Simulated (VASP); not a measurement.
A run of VASP 6.6.1 is set up as follows.

The input INCAR:

```
SYSTEM = Zn2CdTe3
PREC = Accurate
ENCUT = 600
EDIFF = 1E-6
ISMEAR = 0
SIGMA = 0.1
LREAL = .FALSE.
LASPH = .TRUE.
NELM = 60
ALGO = Normal
ISIF = 3
LWAVE = .FALSE.
LCHARG = .FALSE.
GGA = PE
IBRION = 2
NSW = 90
EDIFFG = -0.04
```

Contents of KPOINTS:

```
regular mesh
0
G
  4 4 4
  0 0 0
```

File POSCAR:

```
Zn2CdTe3
1.0
   -2.8516389300      2.8516389300      4.9851885000
    2.8516389300     -2.8516389300      4.9851885000
    2.8516389300      2.8516389300     -4.9851885000
Zn Cd Te
2 1 3
Direct
    0.7207786900      0.7207786900      0.0000000000
    0.2792213100      0.2792213100      0.0000000000
    0.5000000000      0.5000000000      0.0000000000
    0.7500000000      0.2500000000      0.5000000000
    0.2500000000      0.7500000000      0.5000000000
    0.0000000000      0.0000000000      0.0000000000
```

Potentials or basis: VASP PAW PBE potentials, release 64 (Zn, Cd, Te).

Command:

```sh
$ cat potpaw_PBE.64/Zn/POTCAR potpaw_PBE.64/Cd/POTCAR potpaw_PBE.64/Te/POTCAR > POTCAR
$ mpirun -np 1 vasp_std > vasp.out
```

Question: Predict the band gap on the k mesh.

Answer: Zero (bands 27 and 28 overlap by 1.14 eV).

Question: Estimate the relaxed cell.

Answer: a = 6.754 Å, b = 6.754 Å, c = 6.754 Å, α = 131.49°, β = 131.49°, γ = 71.03°.

Question: Estimate the space group after relaxing (to 0.1 Å).

Answer: I4/mmm (No. 139).

Stress tensor (GPa, compression positive):
```
-0.17  0.00  0.00
 0.00 -0.17  0.00
 0.00  0.00  0.01
```

Caveat: spin-orbit coupling is left out, which moves the levels of the heavy elements.

The PBE cell relaxation behind this (6 atoms in its input) took 7.1 min of wall time on one MPI rank of AMD EPYC 9R45 (Zen 5). The host was shared, so the time is rough.
